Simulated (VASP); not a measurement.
# SnO2 in VASP: single point with HSE06

Aim: the single point of SnO2 with HSE06.

Everything below comes from runs of VASP 6.6.1. Logs are shortened: lines on timing, memory, paths and dates and some standing lists are left out, and cuts for length are marked.

**1. The cell of the first run**

The cell holds a slab with vacuum, 3 atoms: a = 3.221 Å, b = 3.221 Å, c = 28.534 Å, α = 90.00°, β = 90.00°, γ = 120.00°.

**2. Single point, HSE06 (strain +1.0%)**

File POSCAR:

```
SnO2
1.0
    3.2208223525      0.0000000000      0.0000000000
   -1.6104111762      2.7893139784      0.0000000000
    0.0000000000      0.0000000000     28.5336526072
Sn O
1 2
Direct
    0.0000000000      0.0000000000      0.3154170314
    0.3333333333      0.6666666667      0.3496468758
    0.6666666667      0.3333333333      0.2811871870
```

File INCAR.step1:

```
SYSTEM = SnO2
  PREC = Accurate
  ENCUT = 520
  EDIFF = 1E-5
  ISMEAR = 0
  SIGMA = 0.01
  LREAL = .FALSE.
  LASPH = .TRUE.
  NELM = 80
  ALGO = Normal
  ISIF = 2
  LWAVE = .TRUE.
  LCHARG = .FALSE.
  LDIPOL = .TRUE.
  IDIPOL = 3
  DIPOL = 0.5 0.5 0.315
  NBANDS = 20
  GGA = PE
```

File INCAR.step2:

```
SYSTEM = SnO2
  PREC = Accurate
  ENCUT = 520
  EDIFF = 1E-6
  ISMEAR = 0
  SIGMA = 0.01
  LREAL = .FALSE.
  LASPH = .TRUE.
  NELM = 80
  ALGO = Normal
  ISIF = 2
  LWAVE = .FALSE.
  LCHARG = .FALSE.
  LDIPOL = .TRUE.
  IDIPOL = 3
  DIPOL = 0.5 0.5 0.315
  GGA = PE
  LHFCALC = .TRUE.
  HFSCREEN = 0.2079
  PRECFOCK = Normal
  NBANDS = 20
  ISTART = 1
```

File KPOINTS:

```
Automatic mesh
0
G
  6 6 1
  0 0 0
```

Potentials or basis: VASP PAW PBE potentials, release 64 (Sn_d, O).

Run with:

```console
cat potpaw_PBE.64/Sn_d/POTCAR potpaw_PBE.64/O/POTCAR > POTCAR
cp INCAR.step1 INCAR
mpirun -np 1 vasp_std > vasp.out
cp INCAR.step2 INCAR
mpirun -np 1 vasp_std > vasp.out
```

OUTCAR:

```text
SYSTEM = SnO2
   PREC = Accurate
   ENCUT = 520
   EDIFF = 1E-6
   ISMEAR = 0
   LREAL = .FALSE.
   LASPH = .TRUE.
   NELM = 80
   ISIF = 2
   GGA = PE
   LHFCALC = .TRUE.
   HFSCREEN = 0.2079
   PRECFOCK = Normal
   ISTART = 1

 ion  position               nearest neighbor table
   1  0.000  0.000  0.315-   2 2.10   3 2.10   2 2.10   3 2.10   2 2.10   3 2.10
   2  0.333  0.667  0.350-   1 2.10   1 2.10   1 2.10
   3  0.667  0.333  0.281-   1 2.10   1 2.10   1 2.10

  LATTYP: Found a hexagonal cell.
 ALAT       =     3.2208223525
 C/A-ratio  =     8.8591202756

  Lattice vectors:

 A1 = (   3.2208223525,   0.0000000000,   0.0000000000)
 A2 = (  -1.6104111762,   2.7893139784,   0.0000000000)
 A3 = (   0.0000000000,   0.0000000000,  28.5336526072)

Analysis of symmetry for initial positions (statically):
=====================================================================
 Subroutine PRICEL returns:
 Original cell was already a primitive cell.

 Routine SETGRP: Setting up the symmetry group for a
 hexagonal supercell.

 Subroutine GETGRP returns: Found 12 space group operations
 (whereof  6 operations were pure point group operations)
 out of a pool of 24 trial point group operations.

The static configuration has the point symmetry C_3v.
 The point group associated with its full space group is D_3d.

Analysis of symmetry for dynamics (positions and initial velocities):
=====================================================================
 Subroutine PRICEL returns:
 Original cell was already a primitive cell.

 Routine SETGRP: Setting up the symmetry group for a
 hexagonal supercell.

 Subroutine GETGRP returns: Found 12 space group operations
 (whereof  6 operations were pure point group operations)
 out of a pool of 24 trial point group operations.

The dynamic configuration has the point symmetry C_3v.
 The point group associated with its full space group is D_3d.

 Subroutine INISYM returns: Found 12 space group operations
 (whereof  6 operations are pure point group operations),
 and found     1 'primitive' translations

----------------------------------------------------------------------------------------

                                     Primitive cell

  volume of cell :     256.3430

  direct lattice vectors                    reciprocal lattice vectors
     3.220822352  0.000000000  0.000000000     0.310479713  0.179255546  0.000000000
    -1.610411176  2.789313978  0.000000000     0.000000000  0.358511092  0.000000000
     0.000000000  0.000000000 28.533652607     0.000000000  0.000000000  0.035046337

  length of vectors
     3.220822352  3.220822353 28.533652607     0.358511092  0.358511092  0.035046337

  position of ions in fractional coordinates (direct lattice)
     0.000000000  0.000000000  0.315417031
     0.333333333  0.666666667  0.349646876
     0.666666667  0.333333333  0.281187187

  ion indices of the primitive-cell ions
   primitive index   ion index
                 1           1
                 2           2
                 3           3

----------------------------------------------------------------------------------------

 KPOINTS: Automatic mesh

Automatic generation of k-mesh.
 Grid dimensions read from file:
 generate k-points for:    6    6    1

 Generating k-lattice:

  Cartesian coordinates                     Fractional coordinates (reciprocal lattice)
     0.051746619  0.029875924  0.000000000     0.166666667  0.000000000  0.000000000
     0.000000000  0.059751849  0.000000000     0.000000000  0.166666667  0.000000000
     0.000000000  0.000000000  0.035046337     0.000000000  0.000000000  1.000000000

  Length of vectors
     0.059751849  0.059751849  0.035046337

  Shift w.r.t. Gamma in fractional coordinates (k-lattice)
     0.000000000  0.000000000  0.000000000

 Subroutine IBZKPT returns following result:
 ===========================================

 Found      7 irreducible k-points:

 Following reciprocal coordinates:
            Coordinates               Weight
  0.000000  0.000000  0.000000      1.000000
  0.166667  0.000000  0.000000      6.000000
  0.333333  0.000000  0.000000      6.000000
  0.500000  0.000000  0.000000      3.000000
  0.166667  0.166667  0.000000      6.000000
  0.333333  0.166667  0.000000     12.000000
  0.333333  0.333333  0.000000      2.000000
   k-points           NKPTS =      7   k-points in BZ     NKDIM =     36   number of bands    NBANDS=     20
   number of dos      NEDOS =    301   number of ions     NIONS =      3
   total plane-waves  NPLWV = 124416
   dimension x,y,z NGX =    24 NGY =   24 NGZ =  216
   dimension x,y,z NGXF=    48 NGYF=   48 NGZF=  432
   ions per type =               1   2
   NGX,Y,Z   is equivalent  to a cutoff of  12.39, 12.39, 12.58 a.u.
   NGXF,Y,Z  is equivalent  to a cutoff of  24.78, 24.78, 25.17 a.u.
 SYSTEM =  SnO2
   PREC   = accura    normal or accurate (medium, high low for compatibility)
   ISTART =      1    job   : 0-new  1-cont  2-samecut
   ICHARG =      0    charge: 1-file 2-atom 10-const
   ISPIN  =      1    spin polarized calculation?
   LNONCOLLINEAR =      F non collinear calculations
   LSORBIT =      F    spin-orbit coupling
   LASPH  =      T    aspherical Exc in radial PAW
   ENCUT  =  520.0 eV  38.22 Ry    6.18 a.u.   5.99  5.99 53.05*2*pi/ulx,y,z
   NELM   =     80;   NELMIN=  2; NELMDL=  0     # of ELM steps
   EDIFF  = 0.1E-05   stopping-criterion for ELM
   LREAL  =      F    real-space projection
   EDIFFG = 0.1E-04   stopping-criterion for IOM
   NSW    =      0    number of steps for IOM
   IBRION =     -1    ionic relax: 0-MD 1-quasi-New 2-CG
   NFREE  =      0    steps in history (QN), initial steepest desc. (CG)
   ISIF   =      2    stress and relaxation
   ISYM   =      3    0-nonsym 1-usesym 2-fastsym
   POTIM  = 0.5000    time-step for ionic-motion
   TEBEG  =    0.0;   TEEND  =   0.0 temperature during run
   PSTRESS=    0.0 pullay stress
   NELECT =      26.0000    total number of electrons
   NUPDOWN=      -1.0000    fix difference up-down
   EMIN   =  10.00;   EMAX   =-10.00  energy-range for DOS
   EFERMI =   0.00;   METHOD = LEGACY
   ISMEAR =     0;   SIGMA  =   0.01  broadening in eV -4-tet -1-fermi 0-gaus
   EFERMI_NEDOS =   21; number of points for ismear=-14 and -15
   IALGO  =     38    algorithm
   IMIX   =      1    mixing-type and parameters
     AMIX     =   0.40;   BMIX     =  1.00
     AMIX_MAG =   1.60;   BMIX_MAG =  1.00
  volume/ion in A,a.u.               =      85.45       576.63
  Fermi-wavevector in a.u.,A,eV,Ry     =   0.763470  1.442750  7.930656  0.582887
  Thomas-Fermi vector in A             =   1.863159
   LORBIT       =      0    0 simple, 1 ext, 2 COOP (PROOUT), +10 PAW based schemes
   GGA     = PE    functional components
   LHFCALC =     T    Hartree Fock is set to
   PRECFOCK=normal    Normal, Fast or Accurate (Low or Medium for compatibility)
   ENCUT4O =  -1.0   cutoff for four orbital integrals eV
   NKREDX  =     1    reduce k-point grid by
   NKREDY  =     1    reduce k-point grid by
   NKREDZ  =     1    reduce k-point grid by
   AEXX    =    0.2500 exact exchange contribution
   HFSCREEN=    0.2079 screening length (either q_TF or 0.3 A-1)
   HFSCREENC=   0.2079 screening length for correlation (either q_TF or 0.3 A-1)
   ENCUTFOCK=  -1.0 apply spherical cutoff to Coloumb kernel
   IVDW    =     0    specifies the selected vdW correction
   LEPSILON=     F    determine dielectric tensor
   LRPA    =     F    only Hartree local field effects (RPA)
 non-spin polarized calculation
 Gauss-broadening in eV      SIGMA  =   0.01
  energy-cutoff  :      520.00
  volume of cell :      256.34
 maximum number of plane-waves:      6984
 NGX is ok and might be reduce to    24
  NGX = 18; NGY = 18; NGZ =160

 number of electron      25.9999997 magnetization

 dipolmoment           0.000000      0.000000     -0.000001 electrons x Angstroem

 Free energy of the ion-electron system (eV)
  ---------------------------------------------------
  ext. energy  EPLUGINS =         0.00000000
  ---------------------------------------------------
  free energy    TOTEN  =       -23.05496024 eV

  energy without entropy =      -23.05496024  energy(sigma->0) =      -23.05496024

 E-fermi :  -7.4286     XC(G=0):  -1.7043

 val. band max:       -7.5576400516   @ k =   0.3333   0.1667   0.0000
 cond. band min:      -3.2878998562   @ k =   0.0000   0.0000   0.0000
 fundamental gap:      4.2697401953
 Fermi energy:        -7.4285704731

 k-point     1 :       0.0000    0.0000    0.0000
  band No.  band energies     occupation
      1     -28.8493      2.00000
      2     -28.5310      2.00000
      3     -28.5310      2.00000
      4     -28.2919      2.00000
      5     -28.2919      2.00000
      6     -26.8594      2.00000
[... 12 lines left out ...]
     19       2.3762      0.00000
     20       2.8445      0.00000

 k-point     2 :       0.1667    0.0000    0.0000
  band No.  band energies     occupation
      1     -28.8495      2.00000
      2     -28.6678      2.00000
      3     -28.4849      2.00000
      4     -28.3257      2.00000
      5     -28.2814      2.00000
      6     -26.6854      2.00000
[... 12 lines left out ...]
     19       2.9308      0.00000
     20       3.2847      0.00000

 k-point     3 :       0.3333    0.0000    0.0000
  band No.  band energies     occupation
      1     -29.3025      2.00000
      2     -28.4639      2.00000
      3     -28.4429      2.00000
      4     -28.3319      2.00000
      5     -28.2063      2.00000
      6     -26.1591      2.00000
[... 12 lines left out ...]
     19       4.4202      0.00000
     20       4.6768      0.00000

 k-point     4 :       0.5000    0.0000    0.0000
  band No.  band energies     occupation
      1     -29.4979      2.00000
      2     -28.4475      2.00000
      3     -28.4423      2.00000
      4     -28.2655      2.00000
      5     -28.1463      2.00000
      6     -25.7746      2.00000
[... 12 lines left out ...]
     19       6.5560      0.00000
     20       6.6214      0.00000

 k-point     5 :       0.1667    0.1667    0.0000
  band No.  band energies     occupation
      1     -29.0969      2.00000
      2     -28.6826      2.00000
      3     -28.4035      2.00000
      4     -28.3525      2.00000
      5     -28.2321      2.00000
      6     -26.2332      2.00000
[... 12 lines left out ...]
     19       3.9719      0.00000
     20       4.0391      0.00000

 k-point     6 :       0.3333    0.1667    0.0000
  band No.  band energies     occupation
      1     -29.3386      2.00000
      2     -28.6849      2.00000
      3     -28.4011      2.00000
      4     -28.3061      2.00000
      5     -28.2083      2.00000
      6     -25.4662      2.00000
[... 12 lines left out ...]
     19       5.7321      0.00000
     20       6.0759      0.00000

 k-point     7 :       0.3333    0.3333    0.0000
  band No.  band energies     occupation
      1     -29.0858      2.00000
      2     -29.0858      2.00000
      3     -28.3082      2.00000
      4     -28.3048      2.00000
      5     -28.3048      2.00000
      6     -24.4534      2.00000
[... 12 lines left out ...]
     19       6.8447      0.00000
     20       6.8452      0.00000

------------------------ aborting loop because EDIFF is reached ----------------------------------------

 vacuum level on the upper side and lower side of the slab       (xc-potential included)        -0.062        -0.062

  FORCE on cell =-STRESS in cart. coord.  units (eV):
  Direction    XX          YY          ZZ          XY          YZ          ZX
  --------------------------------------------------------------------------------------
  -------------------------------------------------------------------------------------
  Total       -1.2818240     -1.2818240     -0.3372633     -0.0000000      0.0000000      0.0000000
  in kB       -8.0115664     -8.0115664     -2.1079396     -0.0000000      0.0000000      0.0000000
  external PRESSURE =      -6.0436908 kB  Pullay stress =       0.0000000 kB

 VOLUME and BASIS-vectors are now :
 -----------------------------------------------------------------------------
  energy-cutoff  :      520.00
  volume of cell :      256.34
      direct lattice vectors                 reciprocal lattice vectors
     3.220822352  0.000000000  0.000000000     0.310479713  0.179255546  0.000000000
    -1.610411176  2.789313978  0.000000000     0.000000000  0.358511092  0.000000000
     0.000000000  0.000000000 28.533652607     0.000000000  0.000000000  0.035046337

 POSITION                                       TOTAL-FORCE (eV/Angst)
 -----------------------------------------------------------------------------------
      0.00000      0.00000      9.00000         0.000000      0.000000     -0.000000
     -0.00000      1.85954      9.97670        -0.000000     -0.000000     -0.146760
      1.61041      0.92977      8.02330        -0.000000      0.000000      0.146760
 -----------------------------------------------------------------------------------
    total drift:                               -0.000000      0.000000      0.000198

  FREE ENERGIE OF THE ION-ELECTRON SYSTEM (eV)
  ---------------------------------------------------
  free  energy   TOTEN  =       -23.0549602406 eV

  energy  without entropy=      -23.0549602406  energy(sigma->0) =      -23.05496024

 vacuum level on the upper side and lower side of the slab         1.865         1.865
```

Run time: 30 min. Hardware: 1 thread of Intel Xeon 8259CL, shared host; peak memory 0.49 GiB.

What came out:

| Item | Value |
| --- | --- |
| Free energy | -23.0550 eV |
| Largest force | 0.147 eV/Å |
| Band gap on the k mesh | 4.27 eV (least direct gap 4.89 eV) |

Forces on the atoms (eV/Å):
```
Sn   0.000  0.000  0.000
O    0.000  0.000 -0.147
O    0.000  0.000  0.147
```

Caveat: the cell differs from its parent crystal (strain +1.0%); the PAW data sets were made with another functional, which shifts forces and pressure a little; spin-orbit coupling is left out, which moves the levels of the heavy elements.
